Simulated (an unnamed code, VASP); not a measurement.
Two plane-wave programs on GaN

Contents of INCAR:

```
ALGO = Normal
EDIFF = 1E-6
ENCUT = 520
GGA = PE
ISIF = 2
ISMEAR = 0
LASPH = True
LCHARG = True
LELF = True
LREAL = False
LVHAR = True
LWAVE = False
NBANDS = 46
NELM = 100
PREC = Accurate
SIGMA = 0.05
```

KPOINTS

```
k-points
0
Gamma
  10 10 3
```

The input POSCAR:

```
GaN
1.0
   -3.2184289111      0.0000000000      0.0000000000
   -1.6092144555     -2.7872411973      0.0000000000
   -3.6207325250     -2.0904308980     10.4860608832
Ga N
4 4
Direct
    0.2164714507      0.2164714507      0.1558158435
   -0.1585285493     -0.1585285493      0.6558158435
   -0.0126952160     -0.0126952160      0.9058158435
    0.3623047840      0.3623047840      0.4058158435
   -0.2998047840     -0.2998047840      0.8441841565
    0.0751952160      0.0751952160      0.3441841565
    0.5960285493      0.5960285493      0.0941841565
    0.2210285493      0.2210285493      0.5941841565
```

Input for the unnamed code:

```yaml
crystal:
  lattice:
    - [-3.2184289111, 0.0, 0.0]
    - [-1.6092144555, -2.7872411973, 0.0]
    - [-3.620732525, -2.090430898, 10.4860608832]
  atoms:
    - { symbol: Ga, position: [0.2164714507, 0.2164714507, 0.1558158435] }
    - { symbol: Ga, position: [-0.1585285493, -0.1585285493, 0.6558158435] }
    - { symbol: Ga, position: [-0.012695216, -0.012695216, 0.9058158435] }
    - { symbol: Ga, position: [0.362304784, 0.362304784, 0.4058158435] }
    - { symbol: "N", position: [-0.299804784, -0.299804784, 0.8441841565] }
    - { symbol: "N", position: [0.075195216, 0.075195216, 0.3441841565] }
    - { symbol: "N", position: [0.5960285493, 0.5960285493, 0.0941841565] }
    - { symbol: "N", position: [0.2210285493, 0.2210285493, 0.5941841565] }
basis:
  ecutwfc: 420
kpoints:
  mp_grid: { grid: [10, 10, 3] }
hamiltonian:
  xc: pbe
scf:
  occupations: { method: gaussian, width: 0.05 }
output:
  forces: true
  stress: true
  eigenvalues: true
```

Alike in both runs: task single point; functional PBE; k mesh 10 × 10 × 3; occupations gaussian, width 0.05 eV; no spin polarisation.

|  | VASP | unnamed code |
| --- | --- | --- |
| version | VASP 6.6.1 | unnamed code |
| potentials or method | VASP PAW PBE potentials, release 64 (Ga_d, N), cutoff 520 eV | scalar-relativistic, plane waves, PAW |
| valence electrons in the cell | 72 | 72 |

|  | VASP | unnamed code | unnamed code less VASP |
| --- | --- | --- | --- |
| gap on the k mesh at the Fermi level (eV) | 0.74 | 0.73 | -0.002 |
| least direct gap on the mesh (eV) | 0.74 | 0.73 | -0.002 |
| pressure (GPa) | -0.4 | -0.5 | -0.12 |
| traceless stress, the component that is largest in VASP (GPa) | 5.48 | 5.51 | +0.029 |
| rms of the force components (eV/Å) | 0.375 | 0.376 | +0.0008 |

Atom by atom the forces differ by 0.001 eV/Å (rms over components).

How long it took:

|  | unnamed code | VASP |
| --- | --- | --- |
| wall time | 16 s | not given |
| run on | 2 threads | 1 core |
| processor | Arm Neoverse V1 | Intel Xeon Platinum 8375C (Ice Lake) |
| launch command | `dft run input.yaml --threads 2 --pin off --max-ram 5120MiB --backend cpu --events-out ev --progress --plain --runs-dir out` | `mpirun -np 1 vasp_std > vasp.out` |

Each run was timed once on a host shared with other jobs, which can slow it. A time includes anything else that the run computed. The unnamed code was a development build. These times show the scale of the cost.
